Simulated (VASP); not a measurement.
# SiO2 (C2/c) in VASP: notebook

Runs on SiO2. Level: LDA. Tasks: single point.

Program: VASP 6.6.1. These are calculated values, not measurements. Logs are shortened: lines on timing, memory, paths and dates and some standing lists are left out, and cuts for length are marked.

## (1) The cell of the first run

The structure is monoclinic, space group C2/c (No. 15). Conventional cell: a = 10.469 Å, b = 8.962 Å, c = 5.180 Å, α = 90.00°, β = 116.69°, γ = 90.00°. Within 2.1 Å of Si (site symmetry 1) lie 4 O at 1.60 to 1.61 Å. O (site symmetry 2) has 2 Si at 1.61 Å within 2.1 Å. Within 2.1 Å of O (site symmetry 1) lie 2 Si at 1.61 Å. O (site symmetry -1) has 2 Si at 1.60 Å within 2.1 Å.

## (2) Single point, LDA

INCAR

```
ALGO     = Normal         # electronic algorithm
EDIFF    = 1E-6           # SCF threshold, eV
ENCUT    = 520            # plane-wave cutoff, eV
ISIF     = 2              # what is computed and relaxed
ISMEAR   = 0              # smearing method
LASPH    = T              # aspherical terms in the spheres
LCHARG   = F              # write CHGCAR
LREAL    = F              # projectors in reciprocal space
LWAVE    = F              # write WAVECAR
NBANDS   = 44             # bands
NELM     = 60             # most SCF steps
PREC     = Accurate       # precision mode
SIGMA    = 0.02           # smearing width, eV
```

KPOINTS

```
k-points
0
Gamma
  6 6 6
```

POSCAR

```
SiO2
1.0
   -2.7095917592      4.7468673898      4.4810596902
    2.7095917592     -4.7468673898      4.4810596902
    2.4690888434      4.6153225710     -4.4810596902
Si O
4 8
Direct
    0.9240145392      0.8241939052      0.0612678687
    0.7370739635      0.1372533295      0.5612678687
    0.0759854608      0.1758060948      0.9387321313
    0.2629260365      0.8627466705      0.4387321313
    0.1228695846      0.8728695846      0.2500000000
    0.8771304154      0.1271304154      0.7500000000
    0.8007418249      0.4749105638      0.7448795395
    0.2300310243      0.0558622854      0.7551204605
    0.1992581751      0.5250894362      0.2551204605
    0.7699689757     -0.0558622854      0.2448795395
    0.0000000000      0.0000000000      0.0000000000
    0.5000000000      0.0000000000      0.5000000000
```

Potentials or basis: VASP PAW LDA potentials, release 64 (Si, O).

The run is started by

```bash
$ cat potpaw_LDA.64/Si/POTCAR potpaw_LDA.64/O/POTCAR > POTCAR
$ mpirun -np 1 vasp_std > vasp.out
```

OUTCAR:

```text
EDIFF = 1E-6
   ENCUT = 520
   ISIF = 2
   ISMEAR = 0
   LASPH = T
   LREAL = F
   NELM = 60
   PREC = Accurate

 ion  position               nearest neighbor table
   1  0.924  0.824  0.061-  11 1.60   5 1.61   7 1.61  10 1.61   2 3.08   2 3.08
   2  0.737  0.137  0.561-  12 1.60   6 1.61  10 1.61   7 1.61   1 3.08   1 3.08
   3  0.076  0.176  0.939-  11 1.60   6 1.61   9 1.61   8 1.61   4 3.08   4 3.08
   4  0.263  0.863  0.439-  12 1.60   5 1.61   8 1.61   9 1.61   3 3.08   3 3.08
   5  0.123  0.873  0.250-   1 1.61   4 1.61
   6  0.877  0.127  0.750-   2 1.61   3 1.61
   7  0.801  0.475  0.745-   1 1.61   2 1.61
   8  0.230  0.056  0.755-   4 1.61   3 1.61
   9  0.199  0.525  0.255-   3 1.61   4 1.61
  10  0.770  0.944  0.245-   2 1.61   1 1.61
  11  0.000  0.000  0.000-   1 1.60   3 1.60
  12  0.500  0.000  0.500-   2 1.60   4 1.60

  LATTYP: Found a base centered monoclinic cell.
 ALAT       =    10.4685437671
 B/A-ratio  =     0.8560999103
 C/A-ratio  =     0.4948492501
 COS(beta)  =    -0.4491733889

  Lattice vectors:

 A1 = (  -2.4690888434,  -4.6153225710,   4.4810596902)
 A2 = (  -2.4690888434,  -4.6153225710,  -4.4810596902)
 A3 = (   5.1786806026,  -0.1315448188,   0.0000000000)

Analysis of symmetry for initial positions (statically):
=====================================================================
 Subroutine PRICEL returns:
 Original cell was already a primitive cell.

 Routine SETGRP: Setting up the symmetry group for a
 base centered monoclinic supercell.

 Subroutine GETGRP returns: Found  4 space group operations
 (whereof  2 operations were pure point group operations)
 out of a pool of  4 trial point group operations.

The static configuration has the point symmetry S_2 .
 The point group associated with its full space group is C_2h.

Analysis of symmetry for dynamics (positions and initial velocities):
=====================================================================
 Subroutine PRICEL returns:
 Original cell was already a primitive cell.

 Routine SETGRP: Setting up the symmetry group for a
 base centered monoclinic supercell.

 Subroutine GETGRP returns: Found  4 space group operations
 (whereof  2 operations were pure point group operations)
 out of a pool of  4 trial point group operations.

The dynamic configuration has the point symmetry S_2 .
 The point group associated with its full space group is C_2h.

 Subroutine INISYM returns: Found  4 space group operations
 (whereof  2 operations are pure point group operations),
 and found     1 'primitive' translations

----------------------------------------------------------------------------------------

                                     Primitive cell

  volume of cell :     217.1170

  direct lattice vectors                    reciprocal lattice vectors
    -2.709591759  4.746867390  4.481059690     0.002714943  0.106882359  0.111580750
     2.709591759 -4.746867390  4.481059690     0.193225462  0.004963720  0.111580750
     2.469088843  4.615322571 -4.481059690     0.195940405  0.111846079  0.000000000

  length of vectors
     7.067852111  7.067852111  6.890391723     0.154536317  0.223183739  0.225615131

  position of ions in fractional coordinates (direct lattice)
     0.924014539  0.824193905  0.061267869
     0.737073964  0.137253329  0.561267869
     0.075985461  0.175806095  0.938732131
     0.262926036  0.862746671  0.438732131
     0.122869585  0.872869585  0.250000000
     0.877130415  0.127130415  0.750000000
     0.800741825  0.474910564  0.744879539
     0.230031024  0.055862285  0.755120461
     0.199258175  0.525089436  0.255120461
     0.769968976  0.944137715  0.244879539
     0.000000000  0.000000000  0.000000000
     0.500000000  0.000000000  0.500000000

  ion indices of the primitive-cell ions
   primitive index   ion index
                 1           1
                 2           2
                 3           3
                 4           4
                 5           5
                 6           6
                 7           7
                 8           8
                 9           9
                10          10
                11          11
                12          12

----------------------------------------------------------------------------------------

 KPOINTS: k-points

Automatic generation of k-mesh.
 Grid dimensions read from file:
 generate k-points for:    6    6    6

 Generating k-lattice:

  Cartesian coordinates                     Fractional coordinates (reciprocal lattice)
     0.000452490  0.017813727  0.018596792     0.166666667 -0.000000000  0.000000000
     0.032204244  0.000827287  0.018596792     0.000000000  0.166666667 -0.000000000
     0.032656734  0.018641013  0.000000000     0.000000000  0.000000000  0.166666667

  Length of vectors
     0.025756053  0.037197290  0.037602522

  Shift w.r.t. Gamma in fractional coordinates (k-lattice)
     0.000000000  0.000000000  0.000000000

 Subroutine IBZKPT returns following result:
 ===========================================

 Found     68 irreducible k-points:

 Following reciprocal coordinates:
            Coordinates               Weight
  0.000000  0.000000  0.000000      1.000000
  0.166667  0.000000 -0.000000      4.000000
  0.333333 -0.000000  0.000000      4.000000
  0.500000  0.000000  0.000000      2.000000
  0.000000  0.166667  0.000000      4.000000
  0.166667  0.166667  0.000000      4.000000
[... 16 lines left out ...]
  0.333333 -0.000000  0.166667      4.000000
  0.500000 -0.000000  0.166667      4.000000
 [... further k-points ...]
   k-points           NKPTS =     68   k-points in BZ     NKDIM =     68   number of bands    NBANDS=     44
   number of dos      NEDOS =    301   number of ions     NIONS =     12
   total plane-waves  NPLWV = 157464
   dimension x,y,z NGX =    54 NGY =   54 NGZ =   54
   dimension x,y,z NGXF=   108 NGYF=  108 NGZF=  108
   ions per type =               4   8
   NGX,Y,Z   is equivalent  to a cutoff of  12.70, 12.70, 13.03 a.u.
   NGXF,Y,Z  is equivalent  to a cutoff of  25.40, 25.40, 26.06 a.u.
 SYSTEM =  unknown system
   PREC   = accura    normal or accurate (medium, high low for compatibility)
   ISTART =      0    job   : 0-new  1-cont  2-samecut
   ICHARG =      2    charge: 1-file 2-atom 10-const
   ISPIN  =      1    spin polarized calculation?
   LNONCOLLINEAR =      F non collinear calculations
   LSORBIT =      F    spin-orbit coupling
   LASPH  =      T    aspherical Exc in radial PAW
   ENCUT  =  520.0 eV  38.22 Ry    6.18 a.u.  13.14 13.14 12.81*2*pi/ulx,y,z
   NELM   =     60;   NELMIN=  2; NELMDL= -5     # of ELM steps
   EDIFF  = 0.1E-05   stopping-criterion for ELM
   LREAL  =      F    real-space projection
   EDIFFG = 0.1E-04   stopping-criterion for IOM
   NSW    =      0    number of steps for IOM
   IBRION =     -1    ionic relax: 0-MD 1-quasi-New 2-CG
   NFREE  =      0    steps in history (QN), initial steepest desc. (CG)
   ISIF   =      2    stress and relaxation
   ISYM   =      2    0-nonsym 1-usesym 2-fastsym
   POTIM  = 0.5000    time-step for ionic-motion
   TEBEG  =    0.0;   TEEND  =   0.0 temperature during run
   PSTRESS=    0.0 pullay stress
   NELECT =      64.0000    total number of electrons
   NUPDOWN=      -1.0000    fix difference up-down
   EMIN   =  10.00;   EMAX   =-10.00  energy-range for DOS
   EFERMI =   0.00;   METHOD = LEGACY
   ISMEAR =     0;   SIGMA  =   0.02  broadening in eV -4-tet -1-fermi 0-gaus
   EFERMI_NEDOS =   21; number of points for ismear=-14 and -15
   IALGO  =     38    algorithm
   IMIX   =      4    mixing-type and parameters
     AMIX     =   0.40;   BMIX     =  1.00
     AMIX_MAG =   1.60;   BMIX_MAG =  1.00
  volume/ion in A,a.u.               =      18.09       122.10
  Fermi-wavevector in a.u.,A,eV,Ry     =   1.089524  2.058902 16.150972  1.187063
  Thomas-Fermi vector in A             =   2.225729
   LORBIT       =      0    0 simple, 1 ext, 2 COOP (PROOUT), +10 PAW based schemes
   GGA     = CA    functional components
   LHFCALC =     F    Hartree Fock is set to
   AEXX    =    0.0000 exact exchange contribution
   IVDW    =     0    specifies the selected vdW correction
   LEPSILON=     F    determine dielectric tensor
   LRPA    =     F    only Hartree local field effects (RPA)
 non-spin polarized calculation
 Gauss-broadening in eV      SIGMA  =   0.02
  energy-cutoff  :      520.00
  volume of cell :      217.12
 maximum number of plane-waves:      5887
 NGX is ok and might be reduce to    54
   NGX = 27   NGY = 27   NGZ = 25

 number of electron      63.9999999 magnetization

 Free energy of the ion-electron system (eV)
  ---------------------------------------------------
  ext. energy  EPLUGINS =         0.00000000
  ---------------------------------------------------
  free energy    TOTEN  =      -103.60384759 eV

  energy without entropy =     -103.60384759  energy(sigma->0) =     -103.60384759

 E-fermi :  -1.5462     XC(G=0):  -7.5403

 val. band max:       -1.6373165982   @ k =   0.0000   0.0000   0.0000
 cond. band min:       3.8166476517   @ k =   0.0000   0.0000   0.0000
 fundamental gap:      5.4539642500
 Fermi energy:        -1.5462423333

 k-point     1 :       0.0000    0.0000    0.0000
  band No.  band energies     occupation
      1     -20.9157      2.00000
      2     -19.9845      2.00000
      3     -19.4560      2.00000
      4     -19.3969      2.00000
      5     -18.8293      2.00000
      6     -18.7743      2.00000
[... 36 lines left out ...]
     43       8.6906      0.00000
     44       9.0264      0.00000

 k-point     2 :       0.1667    0.0000   -0.0000
  band No.  band energies     occupation
      1     -20.8860      2.00000
      2     -20.0643      2.00000
      3     -19.5356      2.00000
      4     -19.2672      2.00000
      5     -18.8205      2.00000
      6     -18.7753      2.00000
[... 36 lines left out ...]
     43       8.6485      0.00000
     44       9.2165      0.00000

 k-point     3 :       0.3333   -0.0000    0.0000
  band No.  band energies     occupation
      1     -20.8107      2.00000
      2     -20.2262      2.00000
      3     -19.5727      2.00000
      4     -19.1488      2.00000
      5     -18.8000      2.00000
      6     -18.7746      2.00000
[... 36 lines left out ...]
     43       8.6207      0.00000
     44       9.1609      0.00000

 k-point     4 :       0.5000    0.0000    0.0000
  band No.  band energies     occupation
      1     -20.7579      2.00000
      2     -20.3168      2.00000
      3     -19.5807      2.00000
      4     -19.1088      2.00000
      5     -18.7923      2.00000
      6     -18.7686      2.00000
[... 882 lines left out ...]
     43       8.8523      0.00000
     44       9.0294      0.00000

 k-point    23 :       0.3333   -0.0000    0.1667
  band No.  band energies     occupation
      1     -20.7123      2.00000
      2     -20.2393      2.00000
      3     -19.6948      2.00000
      4     -19.1466      2.00000
      5     -18.7942      2.00000
      6     -18.7827      2.00000
[... 36 lines left out ...]
     43       8.8781      0.00000
     44       9.1052      0.00000

 k-point    24 :       0.5000   -0.0000    0.1667
  band No.  band energies     occupation
      1     -20.7058      2.00000
      2     -20.2631      2.00000
      3     -19.6612      2.00000
      4     -19.1650      2.00000
      5     -18.7946      2.00000
      6     -18.7819      2.00000
[... 36 lines left out ...]
     43       8.8119      0.00000
     44       9.1483      0.00000

 [... further k-points ...]

------------------------ aborting loop because EDIFF is reached ----------------------------------------

  FORCE on cell =-STRESS in cart. coord.  units (eV):
  Direction    XX          YY          ZZ          XY          YZ          ZX
  --------------------------------------------------------------------------------------
  -------------------------------------------------------------------------------------
  Total        0.4807332      0.0062817     -1.4172111      0.2844819     -0.0000000     -0.0000000
  in kB        3.5474877      0.0463549    -10.4580639      2.0992848     -0.0000000     -0.0000000
  external PRESSURE =      -2.2880737 kB  Pullay stress =       0.0000000 kB

 VOLUME and BASIS-vectors are now :
 -----------------------------------------------------------------------------
  energy-cutoff  :      520.00
  volume of cell :      217.12
      direct lattice vectors                 reciprocal lattice vectors
    -2.709591759  4.746867390  4.481059690     0.002714943  0.106882359  0.111580750
     2.709591759 -4.746867390  4.481059690     0.193225462  0.004963720  0.111580750
     2.469088843  4.615322571 -4.481059690     0.195940405  0.111846079  0.000000000

 POSITION                                       TOTAL-FORCE (eV/Angst)
 -----------------------------------------------------------------------------------
     -0.11920      0.75661      7.55928        -0.003033     -0.040380      0.030989
     -0.23945      5.43770      1.40284        -0.003033     -0.040380     -0.030989
      2.58829      3.85872     -3.07822         0.003033      0.040380     -0.030989
      2.70854     -0.82238      3.07822         0.003033      0.040380      0.030989
      2.64947     -2.40632      3.34170        -0.000000      0.000000      0.000529
     -0.18038      7.02164      1.13936         0.000000     -0.000000     -0.000529
      0.95630      4.98454      2.37842        -0.009230     -0.012855      0.003519
      1.39253      4.31188     -2.10263         0.009230      0.012855      0.003519
      1.51278     -0.36921      2.10263         0.009230      0.012855     -0.003519
      1.07656      0.30344      6.58369        -0.009230     -0.012855     -0.003519
      0.00000      0.00000      0.00000         0.000000     -0.000000      0.000000
     -0.12025      4.68109      0.00000        -0.000000      0.000000      0.000000
 -----------------------------------------------------------------------------------
    total drift:                                0.000000     -0.000000      0.000000

  FREE ENERGIE OF THE ION-ELECTRON SYSTEM (eV)
  ---------------------------------------------------
  free  energy   TOTEN  =      -103.6038475899 eV

  energy  without entropy=     -103.6038475899  energy(sigma->0) =     -103.60384759
```

Run time: 33 min. Hardware: 1 thread of Intel Xeon 8259CL, shared host; peak memory 0.6 GiB.

Results:

| Quantity | Value |
| --- | --- |
| Free energy | -103.6038 eV |
| Pressure | -0.2 GPa |
| Largest force | 0.051 eV/Å |
| Band gap on the k mesh | 5.45 eV |

Forces in eV/Å, atoms in the order of the input:
```
Si  -0.003 -0.040  0.031
Si  -0.003 -0.040 -0.031
Si   0.003  0.040 -0.031
Si   0.003  0.040  0.031
O    0.000  0.000  0.001
O    0.000  0.000 -0.001
O   -0.009 -0.013  0.004
O    0.009  0.013  0.004
O    0.009  0.013 -0.004
O   -0.009 -0.013 -0.004
O    0.000  0.000  0.000
O    0.000  0.000  0.000
```

Stress tensor (GPa, compression positive):
```
 0.35  0.21  0.00
 0.21  0.00  0.00
 0.00  0.00 -1.05
```

Levels at points of the mesh, in eV from the valence-band top:
```tsv
k point	band 28	band 29	band 30	band 31	band 32	band 33	band 34	band 35	band 36	band 37
(0.00, 0.00, 0.00)	-1.27	-0.91	-0.70	-0.41	0.00	5.45	8.42	8.68	9.02	9.05
(0.50, 0.00, 0.00)	-1.11	-0.55	-0.51	-0.30	-0.15	6.46	6.95	8.57	9.03	9.06
(0.00, 0.50, 0.00)	-1.30	-0.86	-0.83	-0.74	-0.18	7.65	7.81	8.38	8.51	9.17
(0.50, 0.50, 0.00)	-1.46	-0.94	-0.94	-0.34	-0.34	7.63	7.63	8.81	8.81	9.10
(0.00, 0.00, 0.50)	-1.37	-0.97	-0.97	-0.43	-0.43	7.77	7.77	8.83	8.83	9.13
(0.50, 0.50, 0.50)	-1.33	-0.57	-0.22	-0.21	-0.02	7.45	7.49	7.73	7.88	8.59
```

## (3) Single point, LDA (biaxial strain in the a-b plane: -2.0 %)

INCAR

```
PREC = Accurate
ENCUT = 520
EDIFF = 1E-6
ISMEAR = 0
SIGMA = 0.02
LREAL = F
LASPH = T
NELM = 100
ALGO = Normal
ISIF = 2
LWAVE = F
LCHARG = F
NBANDS = 44
```

KPOINTS

```
regular mesh
0
Gamma
  6 6 6
```

POSCAR

```
SiO2
1.0
   -2.5627621696      4.6431146905      4.3479589073
    2.5627621696     -4.6431146905      4.3479589073
    2.6910451311      4.7139203334     -4.3479589073
Si O
4 8
Direct
    0.9329213490      0.8700532925      0.1104042781
    0.7403509856      0.1774829291      0.6104042781
    0.0670786510      0.1299467075      0.8895957219
    0.2596490144      0.8225170709      0.3895957219
    0.1359465134      0.8859465134      0.2500000000
    0.8640534866      0.1140534866      0.7500000000
    0.7767594244      0.5290613861      0.8466324387
    0.1824289474     -0.0698730143      0.6533675613
    0.2232405756      0.4709386139      0.1533675613
    0.8175710526      0.0698730143      0.3466324387
    0.0000000000      0.0000000000      0.0000000000
    0.5000000000      0.0000000000      0.5000000000
```

Potentials or basis: VASP PAW LDA potentials, release 64 (Si, O).

The run is started by

```bash
$ cat potpaw_LDA.64/Si/POTCAR potpaw_LDA.64/O/POTCAR > POTCAR
$ mpirun -np 1 vasp_std > vasp.out
```

It took 9.3 min on 1 thread of Intel Xeon 6975P-C (Granite Rapids), shared host; peak memory 0.6 GiB.

The run converged. Its results:

```
Free energy            : -103.3786 eV
Pressure               : 3.6 GPa
Largest force          : 1.612 eV/Å
Band gap on the k mesh : 5.54 eV
```

Forces in eV/Å, atoms in the order of the input:
```
Si   0.544 -1.016 -1.128
Si   0.544 -1.016  1.128
Si  -0.544  1.016  1.128
Si  -0.544  1.016 -1.128
O    0.000  0.000  0.523
O    0.000  0.000 -0.523
O   -0.499 -0.034 -0.291
O    0.499  0.034 -0.291
O    0.499  0.034  0.291
O   -0.499 -0.034  0.291
O    0.000  0.000  0.000
O    0.000  0.000  0.000
```

Stress tensor (GPa, compression positive):
```
-2.61  0.88  0.00
 0.88  9.55  0.00
 0.00  0.00  3.78
```

Levels at points of the mesh, in eV from the valence-band top:
| k point | band 29 | band 30 | band 31 | band 32 | band 33 | band 34 | band 35 | band 36 |
| --- | --- | --- | --- | --- | --- | --- | --- | --- |
| (0.00, 0.00, 0.00) | -1.00 | -0.72 | -0.39 | 0.00 | 5.54 | 8.53 | 8.86 | 8.89 |
| (0.50, 0.00, 0.00) | -0.56 | -0.50 | -0.30 | -0.10 | 6.55 | 7.00 | 8.69 | 9.04 |
| (0.00, 0.50, 0.00) | -0.86 | -0.80 | -0.69 | -0.13 | 7.85 | 7.87 | 8.50 | 8.69 |
| (0.50, 0.50, 0.00) | -0.94 | -0.94 | -0.41 | -0.41 | 7.79 | 7.79 | 9.07 | 9.07 |
| (0.00, 0.00, 0.50) | -0.90 | -0.90 | -0.27 | -0.27 | 7.71 | 7.71 | 8.97 | 8.97 |
| (0.50, 0.50, 0.50) | -0.58 | -0.19 | -0.14 | -0.03 | 7.47 | 7.55 | 7.89 | 7.99 |

Caveat: the cell differs from its parent crystal (biaxial strain in the a-b plane: -2.0 %); the stress differs along the axes, from -3 to 10 GPa; forces of over 1 eV/Å act on the atoms, so gaps and moduli don't describe the material at rest.
